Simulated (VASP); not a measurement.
# Al4O in VASP: a series of runs

The runs below take Al4O through relaxation of the atoms, single point, with PBE.

All numbers are computed with VASP 6.6.1; they aren't measurements. Logs are shortened: lines on timing, memory, paths and dates and some standing lists are left out, and cuts for length are marked.

### Step 1. The cell of the first run

The cell holds a slab with vacuum, 5 atoms: a = 2.857 Å, b = 4.040 Å, c = 19.743 Å, α = 90.00°, β = 90.00°, γ = 90.00°.

### Step 2. Relaxation of the atoms, PBE

INCAR

```
ALGO = Normal
DIPOL = 0.5 0.5 0.340
EDIFF = 1E-7
EDIFFG = -0.025
ENCUT = 520
GGA = PE
GGA_COMPAT = F
IBRION = 2
IDIPOL = 3
ISIF = 2
ISMEAR = 0
LASPH = T
LCHARG = F
LDIPOL = T
LREAL = F
LWAVE = F
NELM = 120
NELMDL = -8
NELMIN = 4
NSW = 36
PREC = Accurate
SIGMA = 0.1
```

KPOINTS

```
k-points
0
Gamma
  9 7 1
```

POSCAR

```
Al4O
1.0
    2.8567582919      0.0000000000      0.0000000000
    0.0000000000      4.0400663209      0.0000000000
    0.0000000000      0.0000000000     19.7432786760
Al O
4 1
Selective dynamics
Direct
    0.5000000000      0.5000000000      0.2026005946  F F F
    0.0000000000      0.0000000000      0.2749482108  F F F
    0.5000000000      0.5000000000      0.3495466420  F F F
    0.0000000000      0.0000000000      0.4175232904  F F F
    0.0000000000      0.4000000000      0.4531921725  F F T
```

Potentials or basis: VASP PAW PBE potentials, release 64 (Al, O).

Run with:

```
cat potpaw_PBE.64/Al/POTCAR potpaw_PBE.64/O/POTCAR > POTCAR
mpirun -np 1 vasp_std > vasp.out
```

OUTCAR:

```text
EDIFF = 1E-7
   EDIFFG = -0.025
   ENCUT = 520
   GGA = PE
   IBRION = 2
   ISIF = 2
   ISMEAR = 0
   LASPH = T
   LREAL = F
   NELM = 120
   NELMDL = -8
   NELMIN = 4
   NSW = 36
   PREC = Accurate

 ion  position               nearest neighbor table
   1  0.500  0.500  0.203-   2 2.86   2 2.86   2 2.86   2 2.86   3 2.90
   2  0.000  0.000  0.275-   4 2.81   1 2.86   1 2.86   1 2.86   1 2.86   3 2.88   3 2.88   3 2.88
                             3 2.88
   3  0.500  0.500  0.350-   5 2.53   5 2.53   4 2.81   4 2.81   4 2.81   4 2.81   2 2.88   2 2.88
                             2 2.88   2 2.88   1 2.90
   4  0.000  0.000  0.418-   5 1.76   5 2.52   3 2.81   3 2.81   3 2.81   3 2.81   2 2.81
   5  0.000  0.400  0.453-   4 1.76   4 2.52   3 2.53   3 2.53

  LATTYP: Found a simple orthorhombic cell.
 ALAT       =     2.8567582919
 B/A-ratio  =     1.4142135624
 C/A-ratio  =     6.9110777527

  Lattice vectors:

 A1 = (   2.8567582919,   0.0000000000,   0.0000000000)
 A2 = (   0.0000000000,   4.0400663209,   0.0000000000)
 A3 = (   0.0000000000,   0.0000000000,  19.7432786760)

Analysis of symmetry for initial positions (statically):
=====================================================================
 Subroutine PRICEL returns:
 Original cell was already a primitive cell.

 Routine SETGRP: Setting up the symmetry group for a
 simple orthorhombic supercell.

 Subroutine GETGRP returns: Found  2 space group operations
 (whereof  2 operations were pure point group operations)
 out of a pool of  8 trial point group operations.

The static configuration has the point symmetry C_1h.

Analysis of symmetry for dynamics (positions and initial velocities):
=====================================================================
 Subroutine PRICEL returns:
 Original cell was already a primitive cell.

 Routine SETGRP: Setting up the symmetry group for a
 simple orthorhombic supercell.

 Subroutine GETGRP returns: Found  2 space group operations
 (whereof  2 operations were pure point group operations)
 out of a pool of  8 trial point group operations.

The dynamic configuration has the point symmetry C_1h.

Analysis of constrained symmetry for selective dynamics:
=====================================================================
 Subroutine PRICEL returns:
 Original cell was already a primitive cell.

 Routine SETGRP: Setting up the symmetry group for a
 simple orthorhombic supercell.

 Subroutine GETGRP returns: Found  2 space group operations
 (whereof  2 operations were pure point group operations)
 out of a pool of  8 trial point group operations.

The constrained configuration has the point symmetry C_1h.

 Subroutine INISYM returns: Found  2 space group operations
 (whereof  2 operations are pure point group operations),
 and found     1 'primitive' translations

----------------------------------------------------------------------------------------

                                     Primitive cell

  volume of cell :     227.8669

  direct lattice vectors                    reciprocal lattice vectors
     2.856758292  0.000000000  0.000000000     0.350047116  0.000000000  0.000000000
     0.000000000  4.040066321  0.000000000     0.000000000  0.247520689  0.000000000
     0.000000000  0.000000000 19.743278676     0.000000000  0.000000000  0.050650149

  length of vectors
     2.856758292  4.040066321 19.743278676     0.350047116  0.247520689  0.050650149

  position of ions in fractional coordinates (direct lattice)
     0.500000000  0.500000000  0.202600595
     0.000000000  0.000000000  0.274948211
     0.500000000  0.500000000  0.349546642
     0.000000000  0.000000000  0.417523290
     0.000000000  0.400000000  0.453192173

  ion indices of the primitive-cell ions
   primitive index   ion index
                 1           1
[... 67 lines left out ...]
   LSORBIT =      F    spin-orbit coupling
   LASPH  =      T    aspherical Exc in radial PAW
   ENCUT  =  520.0 eV  38.22 Ry    6.18 a.u.   5.31  7.51 36.71*2*pi/ulx,y,z
   NELM   =    120;   NELMIN=  4; NELMDL= -8     # of ELM steps
   EDIFF  = 0.1E-06   stopping-criterion for ELM
   LREAL  =      F    real-space projection
   EDIFFG = -.3E-01   stopping-criterion for IOM
   NSW    =     36    number of steps for IOM
   IBRION =      2    ionic relax: 0-MD 1-quasi-New 2-CG
   NFREE  =      1    steps in history (QN), initial steepest desc. (CG)
   ISIF   =      2    stress and relaxation
   ISYM   =      2    0-nonsym 1-usesym 2-fastsym
   POTIM  = 0.5000    time-step for ionic-motion
   TEBEG  =    0.0;   TEEND  =   0.0 temperature during run
   PSTRESS=    0.0 pullay stress
   NELECT =      18.0000    total number of electrons
   NUPDOWN=      -1.0000    fix difference up-down
   EMIN   =  10.00;   EMAX   =-10.00  energy-range for DOS
   EFERMI =   0.00;   METHOD = LEGACY
   ISMEAR =     0;   SIGMA  =   0.10  broadening in eV -4-tet -1-fermi 0-gaus
   EFERMI_NEDOS =   21; number of points for ismear=-14 and -15
   IALGO  =     38    algorithm
   IMIX   =      4    mixing-type and parameters
     AMIX     =   0.40;   BMIX     =  1.00
     AMIX_MAG =   1.60;   BMIX_MAG =  1.00
  volume/ion in A,a.u.               =      45.57       307.54
  Fermi-wavevector in a.u.,A,eV,Ry     =   0.702434  1.327407  6.713290  0.493413
  Thomas-Fermi vector in A             =   1.787132
   LORBIT       =      0    0 simple, 1 ext, 2 COOP (PROOUT), +10 PAW based schemes
   GGA     = PE    functional components
   LHFCALC =     F    Hartree Fock is set to
   AEXX    =    0.0000 exact exchange contribution
   IVDW    =     0    specifies the selected vdW correction
   LEPSILON=     F    determine dielectric tensor
   LRPA    =     F    only Hartree local field effects (RPA)
 conjugate gradient relaxation of ions
 non-spin polarized calculation
 Gauss-broadening in eV      SIGMA  =   0.10
  energy-cutoff  :      520.00
  volume of cell :      227.87
 maximum number of plane-waves:      6163
 NGX is ok and might be reduce to    24
   NGX = 11   NGY = 15   NGZ = 73

--------------------------------------- Ionic step        1  -------------------------------------------

 number of electron      18.0000000 magnetization

 Free energy of the ion-electron system (eV)
  ---------------------------------------------------
  ext. energy  EPLUGINS =         0.00000000
  ---------------------------------------------------
  free energy    TOTEN  =       -20.67606176 eV

  energy without entropy =      -20.66060702  energy(sigma->0) =      -20.66833439

------------------------ aborting loop because EDIFF is reached ----------------------------------------

  FORCE on cell =-STRESS in cart. coord.  units (eV):
  Direction    XX          YY          ZZ          XY          YZ          ZX
  --------------------------------------------------------------------------------------
  -------------------------------------------------------------------------------------
  Total       -1.1004595     -3.0154157     -3.0930551      0.0000000     -0.5613129      0.0000000
  in kB       -7.7375486    -21.2019842    -21.7478825      0.0000000     -3.9467021      0.0000000
  external PRESSURE =     -16.8958051 kB  Pullay stress =       0.0000000 kB
[... 254 lines left out ...]
  FREE ENERGIE OF THE ION-ELECTRON SYSTEM (eV)
  ---------------------------------------------------
  free  energy   TOTEN  =       -21.7803751588 eV

  energy  without entropy=      -21.7710162242  energy(sigma->0) =      -21.77569569

 dipolmoment           0.000000      0.000000     -0.001241 electrons x Angstroem

--------------------------------------- Ionic step        8  -------------------------------------------

 number of electron      17.9999999 magnetization

------------------------ aborting loop because EDIFF is reached ----------------------------------------

 vacuum level on the upper side and lower side of the slab       (xc-potential included)        -0.008        -0.031

  FORCE on cell =-STRESS in cart. coord.  units (eV):
  Direction    XX          YY          ZZ          XY          YZ          ZX
  --------------------------------------------------------------------------------------
  -------------------------------------------------------------------------------------
  Total       -0.2782974      9.2272127      1.8317988      0.0000000     -1.0444827      0.0000000
  in kB       -1.9567643     64.8783573     12.8797396      0.0000000     -7.3439644      0.0000000
  external PRESSURE =      25.2671109 kB  Pullay stress =       0.0000000 kB
[... 26 lines left out ...]
--------------------------------------- Ionic step        9  -------------------------------------------

 number of electron      17.9999998 magnetization

 dipolmoment           0.000000      0.000000      0.001983 electrons x Angstroem

 Free energy of the ion-electron system (eV)
  ---------------------------------------------------
  ext. energy  EPLUGINS =         0.00000000
  ---------------------------------------------------
  free energy    TOTEN  =       -21.78060890 eV

  energy without entropy =      -21.77101602  energy(sigma->0) =      -21.77581246

 E-fermi :  -0.0184     XC(G=0):  -4.1568

 val. band max:       -0.0533987684   @ k =   0.3333   0.4286   0.0000
 cond. band min:       0.0204992755   @ k =   0.0000   0.0000   0.0000
 fundamental gap:      0.0738980439
 Fermi energy:        -0.0184092337

 k-point     1 :       0.0000    0.0000    0.0000
  band No.  band energies     occupation
      1     -22.0197      2.00000
      2     -10.0853      2.00000
      3      -8.3637      2.00000
      4      -7.2661      2.00000
      5      -6.1290      2.00000
      6      -6.1006      2.00000
      7      -3.4391      2.00000
      8      -1.5668      2.00000
      9      -0.5293      2.00000
     10       0.0205      0.58215
     11       1.4730      0.00000
     12       2.3444      0.00000
     13       3.4487      0.00000
[... 292 lines left out ...]
      2      -9.1383      2.00000
      3      -8.4801      2.00000
      4      -6.7508      2.00000
      5      -4.5352      2.00000
      6      -3.5736      2.00000
      7      -2.6494      2.00000
      8      -2.0665      2.00000
      9      -1.4155      2.00000
     10      -0.1187      1.84402
     11       0.6075      0.00000
     12       1.3706      0.00000
     13       1.9916      0.00000

------------------------ aborting loop because EDIFF is reached ----------------------------------------

 vacuum level on the upper side and lower side of the slab       (xc-potential included)         0.002        -0.024

  FORCE on cell =-STRESS in cart. coord.  units (eV):
  Direction    XX          YY          ZZ          XY          YZ          ZX
  --------------------------------------------------------------------------------------
  -------------------------------------------------------------------------------------
  Total       -0.4076914      9.2623906      1.6831446      0.0000000     -0.9902671      0.0000000
  in kB       -2.8665586     65.1257005     11.8345223      0.0000000     -6.9627638      0.0000000
  external PRESSURE =      24.6978881 kB  Pullay stress =       0.0000000 kB
[... 20 lines left out ...]
  FREE ENERGIE OF THE ION-ELECTRON SYSTEM (eV)
  ---------------------------------------------------
  free  energy   TOTEN  =       -21.7806088987 eV

  energy  without entropy=      -21.7710160248  energy(sigma->0) =      -21.77581246

 reached required accuracy - stopping structural energy minimisation

 vacuum level on the upper side and lower side of the slab         3.818         3.792
```

Run time: 16 min. Hardware: 1 thread of AMD EPYC 7R13, shared host; peak memory 0.35 GiB.

Results:

| Property | Result |
| --- | --- |
| Free energy | -21.7806 eV |
| Band gap on the k mesh | zero (bands 9 and 10 overlap by 0.32 eV) |

Final structure:
```xyz
5
Lattice="2.8568 0.0000 0.0000 0.0000 4.0401 0.0000 0.0000 0.0000 19.7433" Properties=species:S:1:pos:R:3 pbc="T T T"
Al    1.4284    2.0200    4.0000
Al    0.0000    0.0000    5.4284
Al    1.4284    2.0200    6.9012
Al    0.0000    0.0000    8.2433
O     0.0000    1.6160    7.9862
```

### Step 3. Relaxation of the atoms, PBE

INCAR

```
PREC = Accurate
ENCUT = 520
EDIFF = 1E-7
ISMEAR = 0
SIGMA = 0.1
LREAL = False
LASPH = True
NELM = 120
ALGO = Normal
ISIF = 2
LWAVE = False
LCHARG = False
LDIPOL = True
IDIPOL = 3
DIPOL = 0.5 0.5 0.338
GGA = PE
IBRION = 2
NSW = 36
EDIFFG = -0.025
GGA_COMPAT = False
NELMIN = 4
NELMDL = -8
```

KPOINTS

```
Automatic mesh
0
Gamma
  9 7 1
```

Changes to POSCAR since step 2:

```diff
@@ -13,2 +13,2 @@
     0.0000000000      0.0000000000      0.4175232904  F F F
-    0.0000000000      0.4000000000      0.4531921725  F F T
+    0.5000000000      0.2000000000      0.4434979645  F F T
```

Potentials or basis: VASP PAW PBE potentials, release 64 (Al, O).

Run with:

```
cat potpaw_PBE.64/Al/POTCAR potpaw_PBE.64/O/POTCAR > POTCAR
mpirun -np 1 vasp_std > vasp.out
```

Run time: 4.7 min. Hardware: 1 thread of Intel Xeon 8259CL, shared host; peak memory 0.35 GiB.

It converged, with:

| Quantity | Value |
| --- | --- |
| Free energy | -22.4616 eV |
| Energy gained by relaxing | 9.1 meV/atom |
| Ionic steps | 3 |
| Band gap on the k mesh | zero (bands 9 and 10 overlap by 0.60 eV) |

Step by step:
```csv
step,energy change (eV),largest force on free atoms (eV/Å),pressure (GPa)
1,0.0000,0.8577,0.52
2,-0.0288,0.5320,0.22
3,-0.0455,0.0024,-0.22
```

Final structure:
```
Al O
1.0
     2.85676    0.00000    0.00000
     0.00000    4.04007    0.00000
     0.00000    0.00000   19.74328
Al O
4 1
Direct
  0.50000 0.50000 0.20260
  0.00000 0.00000 0.27495
  0.50000 0.50000 0.34955
  0.00000 0.00000 0.41752
  0.50000 0.20000 0.44872
```

Levels at points of the mesh, in eV from the Fermi level:
| k point | band 6 | band 7 | band 8 | band 9 | band 10 | band 11 | band 12 | band 13 |
| --- | --- | --- | --- | --- | --- | --- | --- | --- |
| (0.00, 0.00, 0.00) | -4.55 | -3.18 | -1.56 | -0.31 | -0.19 | 1.49 | 2.91 | 3.07 |

### Step 4. Single point, PBE

INCAR

```
PREC = Accurate
ENCUT = 520
EDIFF = 1E-6
ISMEAR = 0
SIGMA = 0.1
LREAL = False
LASPH = True
NELM = 120
ALGO = Normal
ISIF = 2
LWAVE = False
LCHARG = True
LDIPOL = True
IDIPOL = 3
DIPOL = 0.5 0.5 0.336
GGA = PE
LELF = True
LVHAR = True
LVACPOTAV = True
NBANDS = 17
GGA_COMPAT = False
NELMDL = -8
```

KPOINTS is that of step 3.

POSCAR

```
Al4O
1.0
    2.8567582918      0.0000000000      0.0000000000
    0.0000000000      4.0400663207      0.0000000000
    0.0000000000      0.0000000000     19.7432786975
Al O
4 1
Direct
    0.5000000000      0.5000000000      0.2026005944
    0.0000000000      0.0000000000      0.2749482105
    0.5000000000      0.5000000000      0.3495466415
    0.0000000000      0.0000000000      0.4175232910
    0.5000000000      0.4000000000      0.4370773269
```

Run with:

```
cat potpaw_PBE.64/Al/POTCAR potpaw_PBE.64/O/POTCAR > POTCAR
mpirun -np 1 vasp_std > vasp.out
```

Run time: 1.9 min. Hardware: 1 thread of Intel Xeon 8481C, shared host; peak memory 0.34 GiB.

The run converged. Its results:

- Free energy: -21.3253 eV
- Largest force: 2.325 eV/Å
- Band gap on the k mesh: zero (bands 9 and 10 overlap by 0.64 eV)

Forces in eV/Å, atoms in the order of the input:
```
Al   0.000  0.042  0.127
Al   0.000  0.104  0.068
Al   0.000  0.400 -0.823
Al   0.000  1.780  0.590
O    0.000 -2.325  0.039
```

Levels at points of the mesh, in eV from the Fermi level:
| k point | band 5 | band 6 | band 7 | band 8 | band 9 | band 10 | band 11 | band 12 | band 13 | band 14 |
| --- | --- | --- | --- | --- | --- | --- | --- | --- | --- | --- |
| (0.00, 0.00, 0.00) | -4.58 | -3.61 | -2.79 | -1.48 | -0.56 | -0.13 | 1.55 | 2.63 | 3.22 | 3.89 |

### Step 5. Single point, PBE

INCAR

```
SYSTEM = Al4O
PREC = Accurate
ENCUT = 520
EDIFF = 1E-6
ISMEAR = 0
SIGMA = 0.1
LREAL = .False.
LASPH = .True.
NELM = 120
ALGO = Normal
ISIF = 2
LWAVE = .False.
LCHARG = .True.
LDIPOL = .True.
IDIPOL = 3
DIPOL = 0.5 0.5 0.343
GGA = PE
LELF = .True.
LVHAR = .True.
LVACPOTAV = .True.
NBANDS = 17
GGA_COMPAT = .False.
NELMDL = -8
```

KPOINTS

```
regular mesh
0
Gamma
  9 7 1
  0 0 0
```

Changes to POSCAR since step 4:

```diff
@@ -12,2 +12,2 @@
     0.0000000000      0.0000000000      0.4175232910
-    0.5000000000      0.4000000000      0.4370773269
+    0.0000000000      0.3000000000      0.4723356995
```

Run with:

```
cat potpaw_PBE.64/Al/POTCAR potpaw_PBE.64/O/POTCAR > POTCAR
mpirun -np 1 vasp_std > vasp.out
```

It took 1.7 min on 1 thread of Intel Xeon 8481C, shared host; peak memory 0.34 GiB.

It converged, with:

```yaml
Free_energy: -19.8409 eV
Largest_force: 2.400 eV/Å
Band_gap_on_the_k_mesh: zero (bands 9 and 10 overlap by 0.91 eV)
```

Forces on the atoms (eV/Å):
```
Al   0.000  0.146  0.236
Al   0.000  0.128 -0.216
Al   0.000  0.111  0.474
Al   0.000 -2.335 -0.556
O    0.000  1.949  0.063
```

Levels at points of the mesh, in eV from the Fermi level:
```csv
k point,band 5,band 6,band 7,band 8,band 9,band 10,band 11,band 12,band 13,band 14
"(0.00, 0.00, 0.00)",-2.69,-2.26,-1.37,-0.47,-0.19,-0.12,1.27,2.54,3.11,4.35
```

### Step 6. The runs side by side

| task | cell | atoms held fixed (from 0) | atoms held along some axes (from 0) | gap on the mesh (eV) | largest force (eV/Å) |
| --- | --- | --- | --- | --- | --- |
| relaxation of the atoms | atoms relaxed, atomic positions A | [0, 1, 2, 3] | atom 4 along a and b | none | - |
| relaxation of the atoms | atoms relaxed, atomic positions B | [0, 1, 2, 3] | atom 4 along a and b | none | - |
| single point | as given, atomic positions C | - | - | none | 2.33 |
| single point | as given, atomic positions D | - | - | none | 2.40 |

Alike in all rows: level PBE; potentials or basis VASP PAW PBE potentials, release 64 (Al, O); no spin polarisation; k mesh 9 × 7 × 1; cutoff (eV) 520; smearing gaussian 0.1 eV.

Total energies depend on the potentials used, so only differences within one code and one set of settings carry meaning.

The gap in the log of VASP goes by the Fermi energy; the results here count the filled bands.